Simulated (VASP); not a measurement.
# CsH (F-43m) in VASP: further runs, part 2 of 2

VASP 6.6.1.

### Step 3. Single point, PBEsol

INCAR

```
SYSTEM = CsH
PREC     = Accurate       ! precision mode
ENCUT    = 500            ! plane-wave cutoff, eV
EDIFF    = 1E-6           ! SCF threshold, eV
ISMEAR   = -1             ! smearing method
SIGMA    = 0.05           ! smearing width, eV
LREAL    = .FALSE.        ! projectors in reciprocal space
LASPH    = .TRUE.         ! aspherical terms in the spheres
NELM     = 120            ! most SCF steps
ALGO     = Normal         ! electronic algorithm
ISIF     = 2              ! what is computed and relaxed
LWAVE    = .FALSE.        ! write WAVECAR
LCHARG   = .FALSE.        ! write CHGCAR
GGA      = PS             ! functional
NBANDS   = 12             ! bands
GGA_COMPAT= .FALSE.
```

KPOINTS

```
regular mesh
0
G
  4 4 4
  0 0 0
```

POSCAR

```
CsH
1.0
    0.0000000000      3.4951746506      3.4951746506
    3.4951746506      0.0000000000      3.4951746506
    3.4951746506      3.4951746506      0.0000000000
Cs H
1 1
Direct
    0.0000000000      0.0000000000      0.0000000000
    0.2500000000      0.2500000000      0.2500000000
```

Potentials or basis: VASP PAW PBE potentials, release 64 (Cs_sv, H).

Started as:

```bash
> cat potpaw_PBE.64/Cs_sv/POTCAR potpaw_PBE.64/H/POTCAR > POTCAR
> mpirun -np 1 vasp_std > vasp.out
```

OUTCAR:

```text
SYSTEM = CsH
   PREC = Accurate
   ENCUT = 500
   EDIFF = 1E-6
   ISMEAR = -1
   LREAL = .FALSE.
   LASPH = .TRUE.
   NELM = 120
   ISIF = 2
   GGA = PS

 ion  position               nearest neighbor table
   1  0.000  0.000  0.000-
   2  0.250  0.250  0.250-

  LATTYP: Found a face centered cubic cell.
 ALAT       =     6.9903493012

  Lattice vectors:

 A1 = (   0.0000000000,   3.4951746506,   3.4951746506)
 A2 = (   3.4951746506,   0.0000000000,   3.4951746506)
 A3 = (   3.4951746506,   3.4951746506,   0.0000000000)

Analysis of symmetry for initial positions (statically):
=====================================================================
 Subroutine PRICEL returns:
 Original cell was already a primitive cell.

 Routine SETGRP: Setting up the symmetry group for a
 face centered cubic supercell.

 Subroutine GETGRP returns: Found 24 space group operations
 (whereof 24 operations were pure point group operations)
 out of a pool of 48 trial point group operations.

The static configuration has the point symmetry T_d .

Analysis of symmetry for dynamics (positions and initial velocities):
=====================================================================
 Subroutine PRICEL returns:
 Original cell was already a primitive cell.

 Routine SETGRP: Setting up the symmetry group for a
 face centered cubic supercell.

 Subroutine GETGRP returns: Found 24 space group operations
 (whereof 24 operations were pure point group operations)
 out of a pool of 48 trial point group operations.

The dynamic configuration has the point symmetry T_d .

 Subroutine INISYM returns: Found 24 space group operations
 (whereof 24 operations are pure point group operations),
 and found     1 'primitive' translations

----------------------------------------------------------------------------------------

                                     Primitive cell

  volume of cell :      85.3958

  direct lattice vectors                    reciprocal lattice vectors
     0.000000000  3.495174651  3.495174651    -0.143054368  0.143054368  0.143054368
     3.495174651  0.000000000  3.495174651     0.143054368 -0.143054368  0.143054368
     3.495174651  3.495174651  0.000000000     0.143054368  0.143054368 -0.143054368

  length of vectors
     4.942923394  4.942923394  4.942923394     0.247777433  0.247777433  0.247777433

  position of ions in fractional coordinates (direct lattice)
     0.000000000  0.000000000  0.000000000
     0.250000000  0.250000000  0.250000000

  ion indices of the primitive-cell ions
   primitive index   ion index
                 1           1
                 2           2

----------------------------------------------------------------------------------------

 KPOINTS: regular mesh

Automatic generation of k-mesh.
 Grid dimensions read from file:
 generate k-points for:    4    4    4

 Generating k-lattice:

  Cartesian coordinates                     Fractional coordinates (reciprocal lattice)
    -0.035763592  0.035763592  0.035763592     0.250000000  0.000000000  0.000000000
     0.035763592 -0.035763592  0.035763592     0.000000000  0.250000000  0.000000000
     0.035763592  0.035763592 -0.035763592     0.000000000  0.000000000  0.250000000

  Length of vectors
     0.061944358  0.061944358  0.061944358

  Shift w.r.t. Gamma in fractional coordinates (k-lattice)
     0.000000000  0.000000000  0.000000000

 Subroutine IBZKPT returns following result:
 ===========================================

 Found      8 irreducible k-points:

 Following reciprocal coordinates:
            Coordinates               Weight
  0.000000  0.000000  0.000000      1.000000
  0.250000  0.000000  0.000000      8.000000
  0.500000  0.000000  0.000000      4.000000
  0.250000  0.250000  0.000000      6.000000
  0.500000  0.250000  0.000000     24.000000
 -0.250000  0.250000  0.000000     12.000000
  0.500000  0.500000  0.000000      3.000000
 -0.250000  0.500000  0.250000      6.000000
   k-points           NKPTS =      8   k-points in BZ     NKDIM =      8   number of bands    NBANDS=     12
   number of dos      NEDOS =    301   number of ions     NIONS =      2
   total plane-waves  NPLWV =  46656
   dimension x,y,z NGX =    36 NGY =   36 NGZ =   36
   dimension x,y,z NGXF=    72 NGYF=   72 NGZF=   72
   ions per type =               1   1
   NGX,Y,Z   is equivalent  to a cutoff of  12.11, 12.11, 12.11 a.u.
   NGXF,Y,Z  is equivalent  to a cutoff of  24.22, 24.22, 24.22 a.u.
 SYSTEM =  CsH
   PREC   = accura    normal or accurate (medium, high low for compatibility)
   ISTART =      0    job   : 0-new  1-cont  2-samecut
   ICHARG =      2    charge: 1-file 2-atom 10-const
   ISPIN  =      1    spin polarized calculation?
   LNONCOLLINEAR =      F non collinear calculations
   LSORBIT =      F    spin-orbit coupling
   LASPH  =      T    aspherical Exc in radial PAW
   ENCUT  =  500.0 eV  36.75 Ry    6.06 a.u.   9.01  9.01  9.01*2*pi/ulx,y,z
   NELM   =    120;   NELMIN=  2; NELMDL= -5     # of ELM steps
   EDIFF  = 0.1E-05   stopping-criterion for ELM
   LREAL  =      F    real-space projection
   EDIFFG = 0.1E-04   stopping-criterion for IOM
   NSW    =      0    number of steps for IOM
   IBRION =     -1    ionic relax: 0-MD 1-quasi-New 2-CG
   NFREE  =      0    steps in history (QN), initial steepest desc. (CG)
   ISIF   =      2    stress and relaxation
   ISYM   =      2    0-nonsym 1-usesym 2-fastsym
   POTIM  = 0.5000    time-step for ionic-motion
   TEBEG  =    0.0;   TEEND  =   0.0 temperature during run
   PSTRESS=    0.0 pullay stress
   NELECT =      10.0000    total number of electrons
   NUPDOWN=      -1.0000    fix difference up-down
   EMIN   =  10.00;   EMAX   =-10.00  energy-range for DOS
   EFERMI =   0.00;   METHOD = LEGACY
   ISMEAR =    -1;   SIGMA  =   0.05  broadening in eV -4-tet -1-fermi 0-gaus
   EFERMI_NEDOS =   21; number of points for ismear=-14 and -15
   IALGO  =     38    algorithm
   IMIX   =      4    mixing-type and parameters
     AMIX     =   0.40;   BMIX     =  1.00
     AMIX_MAG =   1.60;   BMIX_MAG =  1.00
  volume/ion in A,a.u.               =      42.70       288.14
  Fermi-wavevector in a.u.,A,eV,Ry     =   0.800933  1.513543  8.728042  0.641493
  Thomas-Fermi vector in A             =   1.908323
   LORBIT       =      0    0 simple, 1 ext, 2 COOP (PROOUT), +10 PAW based schemes
   GGA     = PS    functional components
   LHFCALC =     F    Hartree Fock is set to
   AEXX    =    0.0000 exact exchange contribution
   IVDW    =     0    specifies the selected vdW correction
   LEPSILON=     F    determine dielectric tensor
   LRPA    =     F    only Hartree local field effects (RPA)
 non-spin polarized calculation
  energy-cutoff  :      500.00
  volume of cell :       85.40
 maximum number of plane-waves:      2200
   NGX = 17   NGY = 17   NGZ = 17

 number of electron      10.0000000 magnetization

 number of electron       9.9999998 magnetization

 Free energy of the ion-electron system (eV)
  ---------------------------------------------------
  ext. energy  EPLUGINS =         0.00000000
  ---------------------------------------------------
  free energy    TOTEN  =        -4.43355531 eV

  energy without entropy =       -4.43355531  energy(sigma->0) =       -4.43355531

 E-fermi :   0.1643     XC(G=0):  -6.1631

 val. band max:       -1.0336117394   @ k =  -0.2500   0.5000   0.2500
 cond. band min:       1.7351107572   @ k =   0.5000   0.5000   0.0000
 fundamental gap:      2.7687224966
 Fermi energy:         0.1642853644

 k-point     1 :       0.0000    0.0000    0.0000
  band No.  band energies     occupation
      1     -22.1903      2.00000
      2      -8.8452      2.00000
      3      -8.8452      2.00000
      4      -8.8452      2.00000
      5      -2.1325      2.00000
      6       3.1814      0.00000
      7       3.9672      0.00000
      8       3.9672      0.00000
      9       3.9672      0.00000
     10       5.5529      0.00000
     11       5.5529      0.00000
     12       8.8855      0.00000
[... 91 lines left out ...]
 k-point     8 :      -0.2500    0.5000    0.2500
  band No.  band energies     occupation
      1     -22.1560      2.00000
      2      -9.1378      2.00000
      3      -9.0798      2.00000
      4      -8.9812      2.00000
      5      -1.0336      2.00000
      6       2.4069      0.00000
      7       3.1968      0.00000
      8       4.0393      0.00000
      9       6.6971      0.00000
     10       6.8848      0.00000
     11       6.9521      0.00000
     12       7.0401      0.00000

------------------------ aborting loop because EDIFF is reached ----------------------------------------

  FORCE on cell =-STRESS in cart. coord.  units (eV):
  Direction    XX          YY          ZZ          XY          YZ          ZX
  --------------------------------------------------------------------------------------
  -------------------------------------------------------------------------------------
  Total       -0.2057726     -0.2057726     -0.2057726      0.0000000      0.0000000      0.0000000
  in kB       -3.8606591     -3.8606591     -3.8606591      0.0000000      0.0000000      0.0000000
  external PRESSURE =      -3.8606591 kB  Pullay stress =       0.0000000 kB

 VOLUME and BASIS-vectors are now :
 -----------------------------------------------------------------------------
  energy-cutoff  :      500.00
  volume of cell :       85.40
      direct lattice vectors                 reciprocal lattice vectors
     0.000000000  3.495174651  3.495174651    -0.143054368  0.143054368  0.143054368
     3.495174651  0.000000000  3.495174651     0.143054368 -0.143054368  0.143054368
     3.495174651  3.495174651  0.000000000     0.143054368  0.143054368 -0.143054368

 POSITION                                       TOTAL-FORCE (eV/Angst)
 -----------------------------------------------------------------------------------
      0.00000      0.00000      0.00000         0.000000      0.000000      0.000000
      1.74759      1.74759      1.74759        -0.000000     -0.000000     -0.000000
 -----------------------------------------------------------------------------------
    total drift:                               -0.000000     -0.000000      0.000000

  FREE ENERGIE OF THE ION-ELECTRON SYSTEM (eV)
  ---------------------------------------------------
  free  energy   TOTEN  =        -4.4335553104 eV

  energy  without entropy=       -4.4335553104  energy(sigma->0) =       -4.43355531
```

It took 13 s on 1 thread of Intel Xeon 8481C, shared host; peak memory 0.2 GiB.

Results:

```yaml
Free_energy: -4.4336 eV
Pressure: -0.4 GPa
Band_gap_on_the_k_mesh: 2.77 eV (least direct gap 2.81 eV)
```

Levels at points of the mesh, in eV from the valence-band top:
```csv
k point,band 1,band 2,band 3,band 4,band 5,band 6,band 7,band 8,band 9,band 10
"(0.00, 0.00, 0.00)",-21.16,-7.81,-7.81,-7.81,-1.10,4.21,5.00,5.00,5.00,6.59
"(0.50, 0.00, 0.00)",-21.13,-8.21,-7.86,-7.86,-0.30,3.57,4.94,4.94,6.32,7.63
"(0.50, 0.50, 0.00)",-21.12,-8.20,-7.94,-7.94,-0.04,2.77,4.31,7.49,7.49,7.70
```

Caveat: the structure was generated, so it needn't be the stable form of CsH; the PAW data sets were made with another functional, which shifts forces and pressure a little; spin-orbit coupling is left out, which moves the levels of the heavy elements.

### Step 4. Single point, PBEsol

INCAR

```
ALGO = Normal
EDIFF = 1E-6
ENCUT = 500
GGA = PS
GGA_COMPAT = F
ISIF = 2
ISMEAR = 1
LASPH = T
LCHARG = F
LREAL = F
LWAVE = F
NBANDS = 12
NELM = 120
PREC = Accurate
SIGMA = 0.2
```

KPOINTS

```
k-points
0
Gamma
  4 4 4
```

POSCAR is that of step 3.

Started as:

```bash
> cat potpaw_PBE.64/Cs_sv/POTCAR potpaw_PBE.64/H/POTCAR > POTCAR
> mpirun -np 1 vasp_std > vasp.out
```

Run time: 12 s. Hardware: 1 thread of Intel Xeon 8481C, shared host; peak memory 0.2 GiB.

It converged, with:

```
Free energy            : -4.4286 eV
Pressure               : -0.4 GPa
Band gap on the k mesh : 2.77 eV (least direct gap 2.81 eV)
```

Levels at points of the mesh, in eV from the valence-band top:
```
           k point  band 2  band 3  band 4  band 5  band 6  band 7  band 8  band 9
(0.00, 0.00, 0.00)   -7.81   -7.81   -7.81   -1.10    4.22    5.00    5.00    5.00
(0.50, 0.00, 0.00)   -8.21   -7.86   -7.86   -0.30    3.57    4.95    4.95    6.32
(0.50, 0.50, 0.00)   -8.20   -7.94   -7.94   -0.04    2.77    4.31    7.49    7.49
```

Caveat: the structure was generated, so it needn't be the stable form of CsH; the PAW data sets were made with another functional, which shifts forces and pressure a little; spin-orbit coupling is left out, which moves the levels of the heavy elements.

### Step 5. Single point, PBEsol

INCAR

```
PREC = Accurate
ENCUT = 500
EDIFF = 1E-6
ISMEAR = 0
SIGMA = 0.01
LREAL = False
LASPH = True
NELM = 120
ALGO = Normal
ISIF = 2
LWAVE = False
LCHARG = False
GGA = PS
NBANDS = 12
GGA_COMPAT = False
```

KPOINTS

```
regular mesh
0
Gamma
  4 4 4
```

POSCAR is that of step 4.

Potentials or basis: VASP PAW PBE potentials, release 64 (Cs_sv, H).

Started as:

```bash
> cat potpaw_PBE.64/Cs_sv/POTCAR potpaw_PBE.64/H/POTCAR > POTCAR
> mpirun -np 1 vasp_std > vasp.out
```

OUTCAR:

```text
PREC = Accurate
   ENCUT = 500
   EDIFF = 1E-6
   ISMEAR = 0
   LREAL = False
   LASPH = True
   NELM = 120
   ISIF = 2
   GGA = PS

 ion  position               nearest neighbor table
   1  0.000  0.000  0.000-
   2  0.250  0.250  0.250-

  LATTYP: Found a face centered cubic cell.
 ALAT       =     6.9903493012

  Lattice vectors:

 A1 = (   0.0000000000,   3.4951746506,   3.4951746506)
 A2 = (   3.4951746506,   0.0000000000,   3.4951746506)
 A3 = (   3.4951746506,   3.4951746506,   0.0000000000)

Analysis of symmetry for initial positions (statically):
=====================================================================
 Subroutine PRICEL returns:
 Original cell was already a primitive cell.

 Routine SETGRP: Setting up the symmetry group for a
 face centered cubic supercell.

 Subroutine GETGRP returns: Found 24 space group operations
 (whereof 24 operations were pure point group operations)
 out of a pool of 48 trial point group operations.

The static configuration has the point symmetry T_d .

Analysis of symmetry for dynamics (positions and initial velocities):
[... 154 lines left out ...]
      2      -8.8452      2.00000
      3      -8.8452      2.00000
      4      -8.8452      2.00000
      5      -2.1325      2.00000
      6       3.1814      0.00000
      7       3.9672      0.00000
      8       3.9672      0.00000
      9       3.9672      0.00000
     10       5.5529      0.00000
     11       5.5529      0.00000
     12       8.8855      0.00000
[... 91 lines left out ...]
 k-point     8 :      -0.2500    0.5000    0.2500
  band No.  band energies     occupation
      1     -22.1560      2.00000
      2      -9.1378      2.00000
      3      -9.0798      2.00000
      4      -8.9812      2.00000
      5      -1.0336      2.00000
      6       2.4069      0.00000
      7       3.1968      0.00000
      8       4.0393      0.00000
      9       6.6971      0.00000
     10       6.8848      0.00000
     11       6.9521      0.00000
     12       7.0401      0.00000

------------------------ aborting loop because EDIFF is reached ----------------------------------------

  FORCE on cell =-STRESS in cart. coord.  units (eV):
  Direction    XX          YY          ZZ          XY          YZ          ZX
  --------------------------------------------------------------------------------------
  -------------------------------------------------------------------------------------
  Total       -0.2057726     -0.2057726     -0.2057726      0.0000000      0.0000000      0.0000000
  in kB       -3.8606592     -3.8606592     -3.8606592      0.0000000      0.0000000      0.0000000
  external PRESSURE =      -3.8606592 kB  Pullay stress =       0.0000000 kB

 VOLUME and BASIS-vectors are now :
 -----------------------------------------------------------------------------
  energy-cutoff  :      500.00
  volume of cell :       85.40
      direct lattice vectors                 reciprocal lattice vectors
     0.000000000  3.495174651  3.495174651    -0.143054368  0.143054368  0.143054368
     3.495174651  0.000000000  3.495174651     0.143054368 -0.143054368  0.143054368
     3.495174651  3.495174651  0.000000000     0.143054368  0.143054368 -0.143054368

 POSITION                                       TOTAL-FORCE (eV/Angst)
 -----------------------------------------------------------------------------------
      0.00000      0.00000      0.00000        -0.000000     -0.000000     -0.000000
      1.74759      1.74759      1.74759         0.000000      0.000000      0.000000
 -----------------------------------------------------------------------------------
    total drift:                               -0.000000     -0.000000      0.000000

  FREE ENERGIE OF THE ION-ELECTRON SYSTEM (eV)
  ---------------------------------------------------
  free  energy   TOTEN  =        -4.4335553103 eV

  energy  without entropy=       -4.4335553103  energy(sigma->0) =       -4.43355531
```

It took 13 s on 1 thread of Intel Xeon 8481C, shared host; peak memory 0.2 GiB.

Results:

```yaml
Free_energy: -4.4336 eV
Pressure: -0.4 GPa
Band_gap_on_the_k_mesh: 2.77 eV (least direct gap 2.81 eV)
```

Caveat: the structure was generated, so it needn't be the stable form of CsH; the PAW data sets were made with another functional, which shifts forces and pressure a little; spin-orbit coupling is left out, which moves the levels of the heavy elements.

### Step 6. Overview

| level | k mesh | smearing | gap on the mesh (eV) | pressure (GPa) |
| --- | --- | --- | --- | --- |
| PBE | 2 × 2 × 2 | gaussian 0.01 eV | 2.98 | -0.7 |
| PBEsol | 4 × 4 × 4 | fermi-dirac 0.05 eV | 2.77 | -0.4 |
| PBEsol | 4 × 4 × 4 | methfessel-paxton 0.2 eV | 2.77 | -0.4 |
| PBEsol | 4 × 4 × 4 | gaussian 0.01 eV | 2.77 | -0.4 |

Alike in all rows: task single point; potentials or basis VASP PAW PBE potentials, release 64 (Cs_sv, H); no spin polarisation; cell as given; cutoff (eV) 500.

Caveats: some runs use coarse meshes; the structure was generated, so it needn't be the stable form of CsH; spin-orbit coupling is left out, which moves the levels of the heavy elements; the PAW data sets were made with another functional, which shifts forces and pressure a little (at least some runs).

Total energies depend on the potentials used, so only differences within one code and one set of settings carry meaning.
